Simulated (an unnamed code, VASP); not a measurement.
Two plane-wave programs on CsH5

Contents of INCAR:

```
  PREC = Accurate
  ENCUT = 600
  EDIFF = 1E-7
  ISMEAR = 0
  SIGMA = 0.1
  LREAL = False
  LASPH = True
  NELM = 100
  ALGO = Normal
  ISIF = 3
  LWAVE = False
  LCHARG = False
  GGA = PE
  IBRION = 2
  NSW = 90
  EDIFFG = -0.04
```

KPOINTS

```
regular mesh
0
Gamma
  6 6 4
```

File POSCAR:

```
CsH5
1.0
    3.9577432400      0.0000000000      0.0000000000
   -1.9788716200      3.4275061900      0.0000000000
    0.0000000000      0.0000000000      5.5335843500
Cs H
1 5
Direct
    0.0000000000      0.0000000000      0.0000000000
    0.5000000000      0.0000000000      0.0000000000
    0.0000000000      0.5000000000      0.0000000000
    0.5000000000      0.5000000000      0.0000000000
    0.0000000000      0.0000000000      0.3726795000
    0.0000000000      0.0000000000      0.6273205000
```

Input for the unnamed code:

```yaml
crystal:
  lattice:
    - [3.95774324, 0.0, 0.0]
    - [-1.97887162, 3.42750619, 0.0]
    - [0.0, 0.0, 5.53358435]
  atoms:
    - { symbol: Cs, position: [0.0, 0.0, 0.0] }
    - { symbol: H, position: [0.5, 0.0, 0.0] }
    - { symbol: H, position: [0.0, 0.5, 0.0] }
    - { symbol: H, position: [0.5, 0.5, 0.0] }
    - { symbol: H, position: [0.0, 0.0, 0.3726795] }
    - { symbol: H, position: [0.0, 0.0, 0.6273205] }
basis:
  ecutwfc: 420
kpoints:
  mp_grid: { grid: [6, 6, 4] }
hamiltonian:
  xc: pbe
scf:
  occupations: { method: gaussian, width: 0.1 }
  lower_state_search: "off"
output:
  forces: true
  stress: true
  eigenvalues: true
relax:
  adjacent_minimum: "off"
  f_tol: 0.04
  max_steps: 70
  cell: { stress_tol: 0.4 }
```

Alike in both runs: task relaxation of cell and atoms; functional PBE; k mesh 6 × 6 × 4; occupations gaussian, width 0.1 eV; no spin polarisation.

|  | VASP | unnamed code |
| --- | --- | --- |
| version | VASP 6.6.1 | unnamed code |
| potentials or method | VASP PAW PBE potentials, release 64 (Cs_sv, H), cutoff 600 eV | scalar-relativistic, plane waves, PAW |
| valence electrons in the cell | 14 | 14 |

```tsv
	VASP	unnamed code	unnamed code less VASP
gap on the k mesh at the Fermi level, each at its own relaxed structure (eV)	none	none	-
relaxed volume (Å³/atom)	29.78	33.48	+3.699
relaxed cell length with the largest relative difference (Å)	7.146	7.787	+0.6411
```

A gap of «none» marks a metal or a gap that the smearing closes. One of these differences is far larger than is usual between the two programs; its cause wasn't traced.

Neither program's run includes spin-orbit coupling. Noted on VASP's run: the volume moved by over 15 %.

Cost of the runs:

- unnamed code: 72 s of wall time on 1 thread of an Arm Neoverse N1, started by `dft run input.yaml --threads 1 --pin off --max-ram 2048MiB --backend cpu --events-out ev --progress --plain --runs-dir out`.

Each run was timed once on a host shared with other jobs, which can slow it. The unnamed code's time covers its whole relaxation, of 17 steps. The unnamed code was a development build. These times show the scale of the cost.
